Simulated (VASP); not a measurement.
# AlIn2N3 (P4/mmm) in VASP: relaxation of cell and atoms with PBE

Aim: the relaxation of cell and atoms of AlIn2N3 with PBE.

Program: VASP 6.6.1. These are calculated values, not measurements. Logs are shortened: lines on timing, memory, paths and dates and some standing lists are left out, and cuts for length are marked.

### Step 1. The cell of the first run

It takes space group P4/mmm (No. 123, tetragonal). Conventional cell: a = 4.598 Å, b = 4.598 Å, c = 4.120 Å, α = 90.00°, β = 90.00°, γ = 90.00°. Al (site symmetry 4/mmm) has 6 N at 2.06 to 2.30 Å within 2.7 Å. In (site symmetry mmm) has 4 N at 2.06 to 2.30 Å within 2.7 Å. N (site symmetry mmm) has 2 In at 2.06 Å and 2 Al at 2.30 Å within 2.7 Å. Within 2.7 Å of N (site symmetry 4/mmm) lie 2 Al at 2.06 Å and 4 In at 2.30 Å.

The cell was generated, and may not be a known phase.

### Step 2. Relaxation of cell and atoms, PBE

Contents of INCAR:

```
  ALGO = Normal
  EDIFF = 1E-7
  EDIFFG = -0.01
  ENCUT = 600
  GGA = PE
  IBRION = 2
  ISIF = 3
  ISMEAR = 0
  LASPH = T
  LCHARG = F
  LREAL = F
  LWAVE = F
  NELM = 80
  NSW = 100
  PREC = Accurate
  SIGMA = 0.1
```

Contents of KPOINTS:

```
k-points
0
Gamma
  8 8 10
```

Contents of POSCAR:

```
AlIn2N3
1.0
    4.5979936532      0.0000000000      0.0000000000
    0.0000000000      4.5979936532      0.0000000000
    0.0000000000      0.0000000000      4.1201058209
Al In N
1 2 3
Direct
    0.5000000000      0.5000000000      0.5000000000
    0.5000000000      0.0000000000      0.0000000000
    0.0000000000      0.5000000000      0.0000000000
    0.5000000000      0.0000000000      0.5000000000
    0.0000000000      0.5000000000      0.5000000000
    0.5000000000      0.5000000000      0.0000000000
```

Potentials or basis: VASP PAW PBE potentials, release 64 (Al, In_d, N).

Launch:

```sh
$ cat potpaw_PBE.64/Al/POTCAR potpaw_PBE.64/In_d/POTCAR potpaw_PBE.64/N/POTCAR > POTCAR
$ mpirun -np 1 vasp_std > vasp.out
```

OUTCAR:

```text
EDIFF = 1E-7
   EDIFFG = -0.01
   ENCUT = 600
   GGA = PE
   IBRION = 2
   ISIF = 3
   ISMEAR = 0
   LASPH = T
   LREAL = F
   NELM = 80
   NSW = 100
   PREC = Accurate

 ion  position               nearest neighbor table
   1  0.500  0.500  0.500-   6 2.06   6 2.06   4 2.30   5 2.30   4 2.30   5 2.30   3 3.09   3 3.09
                             2 3.09   2 3.09   2 3.09   3 3.09   2 3.09   3 3.09
   2  0.500  0.000  0.000-   4 2.06   4 2.06   6 2.30   6 2.30   1 3.09   1 3.09   1 3.09   1 3.09
                             3 3.25   3 3.25   3 3.25   3 3.25
   3  0.000  0.500  0.000-   5 2.06   5 2.06   6 2.30   6 2.30   1 3.09   1 3.09   1 3.09   1 3.09
                             2 3.25   2 3.25   2 3.25   2 3.25
   4  0.500  0.000  0.500-   2 2.06   2 2.06   1 2.30   1 2.30
   5  0.000  0.500  0.500-   3 2.06   3 2.06   1 2.30   1 2.30
   6  0.500  0.500  0.000-   1 2.06   1 2.06   3 2.30   2 2.30   2 2.30   3 2.30

  LATTYP: Found a simple tetragonal cell.
 ALAT       =     4.5979936532
 C/A-ratio  =     0.8960660087

  Lattice vectors:

 A1 = (   4.5979936532,   0.0000000000,   0.0000000000)
 A2 = (   0.0000000000,   4.5979936532,   0.0000000000)
 A3 = (   0.0000000000,   0.0000000000,   4.1201058209)

Analysis of symmetry for initial positions (statically):
=====================================================================
 Subroutine PRICEL returns:
 Original cell was already a primitive cell.

 Routine SETGRP: Setting up the symmetry group for a
 simple tetragonal supercell.

 Subroutine GETGRP returns: Found 16 space group operations
 (whereof 16 operations were pure point group operations)
 out of a pool of 16 trial point group operations.

The static configuration has the point symmetry D_4h.

Analysis of symmetry for dynamics (positions and initial velocities):
=====================================================================
 Subroutine PRICEL returns:
 Original cell was already a primitive cell.

 Routine SETGRP: Setting up the symmetry group for a
 simple tetragonal supercell.

 Subroutine GETGRP returns: Found 16 space group operations
 (whereof 16 operations were pure point group operations)
 out of a pool of 16 trial point group operations.

The dynamic configuration has the point symmetry D_4h.

 Subroutine INISYM returns: Found 16 space group operations
 (whereof 16 operations are pure point group operations),
 and found     1 'primitive' translations

----------------------------------------------------------------------------------------

                                     Primitive cell

  volume of cell :      87.1054

  direct lattice vectors                    reciprocal lattice vectors
     4.597993653  0.000000000  0.000000000     0.217486164  0.000000000  0.000000000
     0.000000000  4.597993653  0.000000000     0.000000000  0.217486164  0.000000000
     0.000000000  0.000000000  4.120105821     0.000000000  0.000000000  0.242712213

  length of vectors
     4.597993653  4.597993653  4.120105821     0.217486164  0.217486164  0.242712213

  position of ions in fractional coordinates (direct lattice)
     0.500000000  0.500000000  0.500000000
     0.500000000  0.000000000  0.000000000
     0.000000000  0.500000000  0.000000000
     0.500000000  0.000000000  0.500000000
     0.000000000  0.500000000  0.500000000
     0.500000000  0.500000000  0.000000000

  ion indices of the primitive-cell ions
   primitive index   ion index
                 1           1
                 2           2
                 3           3
                 4           4
                 5           5
                 6           6

----------------------------------------------------------------------------------------

 KPOINTS: k-points

Automatic generation of k-mesh.
 Grid dimensions read from file:
 generate k-points for:    8    8   10

 Generating k-lattice:

  Cartesian coordinates                     Fractional coordinates (reciprocal lattice)
     0.027185770  0.000000000  0.000000000     0.125000000  0.000000000  0.000000000
     0.000000000  0.027185770  0.000000000     0.000000000  0.125000000  0.000000000
     0.000000000  0.000000000  0.024271221     0.000000000  0.000000000  0.100000000

  Length of vectors
     0.027185770  0.027185770  0.024271221

  Shift w.r.t. Gamma in fractional coordinates (k-lattice)
     0.000000000  0.000000000  0.000000000

 Subroutine IBZKPT returns following result:
 ===========================================

 Found     90 irreducible k-points:

 Following reciprocal coordinates:
            Coordinates               Weight
  0.000000  0.000000  0.000000      1.000000
  0.125000  0.000000  0.000000      4.000000
  0.250000  0.000000  0.000000      4.000000
  0.375000  0.000000  0.000000      4.000000
  0.500000  0.000000  0.000000      2.000000
  0.125000  0.125000  0.000000      4.000000
[... 16 lines left out ...]
  0.375000  0.125000  0.100000     16.000000
  0.500000  0.125000  0.100000      8.000000
 [... further k-points ...]
   k-points           NKPTS =     90   k-points in BZ     NKDIM =     90   number of bands    NBANDS=     26
   number of dos      NEDOS =    301   number of ions     NIONS =      6
   total plane-waves  NPLWV =  57600
   dimension x,y,z NGX =    40 NGY =   40 NGZ =   36
   dimension x,y,z NGXF=    80 NGYF=   80 NGZF=   72
   ions per type =               1   2   3
   NGX,Y,Z   is equivalent  to a cutoff of  14.46, 14.46, 14.53 a.u.
   NGXF,Y,Z  is equivalent  to a cutoff of  28.92, 28.92, 29.05 a.u.
 SYSTEM =  unknown system
   PREC   = accura    normal or accurate (medium, high low for compatibility)
   ISTART =      0    job   : 0-new  1-cont  2-samecut
   ICHARG =      2    charge: 1-file 2-atom 10-const
   ISPIN  =      1    spin polarized calculation?
   LNONCOLLINEAR =      F non collinear calculations
   LSORBIT =      F    spin-orbit coupling
   LASPH  =      T    aspherical Exc in radial PAW
   ENCUT  =  600.0 eV  44.10 Ry    6.64 a.u.   9.18  9.18  8.23*2*pi/ulx,y,z
   NELM   =     80;   NELMIN=  2; NELMDL= -5     # of ELM steps
   EDIFF  = 0.1E-06   stopping-criterion for ELM
   LREAL  =      F    real-space projection
   EDIFFG = -.1E-01   stopping-criterion for IOM
   NSW    =    100    number of steps for IOM
   IBRION =      2    ionic relax: 0-MD 1-quasi-New 2-CG
   NFREE  =      1    steps in history (QN), initial steepest desc. (CG)
   ISIF   =      3    stress and relaxation
   ISYM   =      2    0-nonsym 1-usesym 2-fastsym
   POTIM  = 0.5000    time-step for ionic-motion
   TEBEG  =    0.0;   TEEND  =   0.0 temperature during run
   PSTRESS=    0.0 pullay stress
   NELECT =      44.0000    total number of electrons
   NUPDOWN=      -1.0000    fix difference up-down
   EMIN   =  10.00;   EMAX   =-10.00  energy-range for DOS
   EFERMI =   0.00;   METHOD = LEGACY
   ISMEAR =     0;   SIGMA  =   0.10  broadening in eV -4-tet -1-fermi 0-gaus
   EFERMI_NEDOS =   21; number of points for ismear=-14 and -15
   IALGO  =     38    algorithm
   IMIX   =      4    mixing-type and parameters
     AMIX     =   0.40;   BMIX     =  1.00
     AMIX_MAG =   1.60;   BMIX_MAG =  1.00
  volume/ion in A,a.u.               =      14.52        97.97
  Fermi-wavevector in a.u.,A,eV,Ry     =   1.303799  2.463823 23.128437  1.699892
  Thomas-Fermi vector in A             =   2.434777
   LORBIT       =      0    0 simple, 1 ext, 2 COOP (PROOUT), +10 PAW based schemes
   GGA     = PE    functional components
   LHFCALC =     F    Hartree Fock is set to
   AEXX    =    0.0000 exact exchange contribution
   IVDW    =     0    specifies the selected vdW correction
   LEPSILON=     F    determine dielectric tensor
   LRPA    =     F    only Hartree local field effects (RPA)
 conjugate gradient relaxation of ions
 non-spin polarized calculation
 Gauss-broadening in eV      SIGMA  =   0.10
  energy-cutoff  :      600.00
  volume of cell :       87.11
 maximum number of plane-waves:      2944
 NGX is ok and might be reduce to    40

--------------------------------------- Ionic step        1  -------------------------------------------

 number of electron      43.9999990 magnetization

 Free energy of the ion-electron system (eV)
  ---------------------------------------------------
  ext. energy  EPLUGINS =         0.00000000
  ---------------------------------------------------
  free energy    TOTEN  =       -31.13053518 eV

  energy without entropy =      -31.12130716  energy(sigma->0) =      -31.12592117

------------------------ aborting loop because EDIFF is reached ----------------------------------------

  FORCE on cell =-STRESS in cart. coord.  units (eV):
  Direction    XX          YY          ZZ          XY          YZ          ZX
  --------------------------------------------------------------------------------------
  -------------------------------------------------------------------------------------
  Total        0.0356007      0.0356007      0.4393278      0.0000000      0.0000000      0.0000000
  in kB        0.6548239      0.6548239      8.0807964      0.0000000      0.0000000      0.0000000
  external PRESSURE =       3.1301481 kB  Pullay stress =       0.0000000 kB
[... 105 lines left out ...]
  energy  without entropy=      -31.1217212050  energy(sigma->0) =      -31.12633672

--------------------------------------- Ionic step        4  -------------------------------------------

 number of electron      43.9999990 magnetization

 Free energy of the ion-electron system (eV)
  ---------------------------------------------------
  ext. energy  EPLUGINS =         0.00000000
  ---------------------------------------------------
  free energy    TOTEN  =       -31.13103050 eV

  energy without entropy =      -31.12178613  energy(sigma->0) =      -31.12640831

 E-fermi :   6.6539     XC(G=0): -10.5641

 val. band max:        6.6348666285   @ k =   0.5000   0.2500   0.4000
 cond. band min:       6.6579346320   @ k =   0.3750   0.3750   0.2000
 fundamental gap:      0.0230680035
 Fermi energy:         6.6539097277

 k-point     1 :       0.0000    0.0000    0.0000
  band No.  band energies     occupation
      1      -9.6875      2.00000
      2      -9.2165      2.00000
      3      -8.9263      2.00000
      4      -7.9721      2.00000
      5      -7.5504      2.00000
      6      -7.5504      2.00000
[... 685 lines left out ...]
     25      10.7683      0.00000
     26      11.3240      0.00000

 [... further k-points ...]

------------------------ aborting loop because EDIFF is reached ----------------------------------------

  FORCE on cell =-STRESS in cart. coord.  units (eV):
  Direction    XX          YY          ZZ          XY          YZ          ZX
  --------------------------------------------------------------------------------------
  -------------------------------------------------------------------------------------
  Total       -0.0422283     -0.0422283      0.0125948      0.0000000      0.0000000      0.0000000
  in kB       -0.7756882     -0.7756882      0.2313529      0.0000000      0.0000000      0.0000000
  external PRESSURE =      -0.4400078 kB  Pullay stress =       0.0000000 kB
[... 21 lines left out ...]
  FREE ENERGIE OF THE ION-ELECTRON SYSTEM (eV)
  ---------------------------------------------------
  free  energy   TOTEN  =       -31.1310304976 eV

  energy  without entropy=      -31.1217861298  energy(sigma->0) =      -31.12640831

 reached required accuracy - stopping structural energy minimisation
```

It took 6.7 min on 1 thread of AMD EPYC 9R45 (Zen 5), shared host; peak memory 0.37 GiB.

What came out:

```
Free energy                           : -31.1310 eV
Relaxed volume                        : 14.54 Å³/atom
Relaxed cell                          : a = 4.596 Å, b = 4.596 Å, c = 4.129 Å, α = 90.00°, β = 90.00°, γ = 90.00°
Space group after relaxing (to 0.1 Å) : P4/mmm (No. 123)
Energy gained by relaxing             : 0.1 meV/atom
Ionic steps                           : 4
Pressure after relaxing               : 0.0 GPa
Band gap on the k mesh                : zero (bands 22 and 23 overlap by 1.13 eV)
```

The path:
| step | energy change (eV) | largest force (eV/Å) | pressure (GPa) | volume (Å³) |
| --- | --- | --- | --- | --- |
| 1 | 0.0000 | 0.0000 | 0.31 | 87.11 |
| 2 | -0.0001 | 0.0000 | -0.43 | 87.46 |
| 3 | -0.0004 | 0.0000 | -0.09 | 87.30 |
| 4 | -0.0005 | 0.0000 | -0.04 | 87.22 |

Final structure:
```
Al In N
1.0
     4.59597    0.00000    0.00000
     0.00000    4.59597    0.00000
     0.00000    0.00000    4.12926
Al In N
1 2 3
Direct
  0.50000 0.50000 0.50000
  0.50000 0.00000 0.00000
  0.00000 0.50000 0.00000
  0.50000 0.00000 0.50000
  0.00000 0.50000 0.50000
  0.50000 0.50000 0.00000
```

Caveat: spin-orbit coupling is left out, which moves the levels of the heavy elements.

The gap in the log of VASP goes by the Fermi energy; the results here count the filled bands.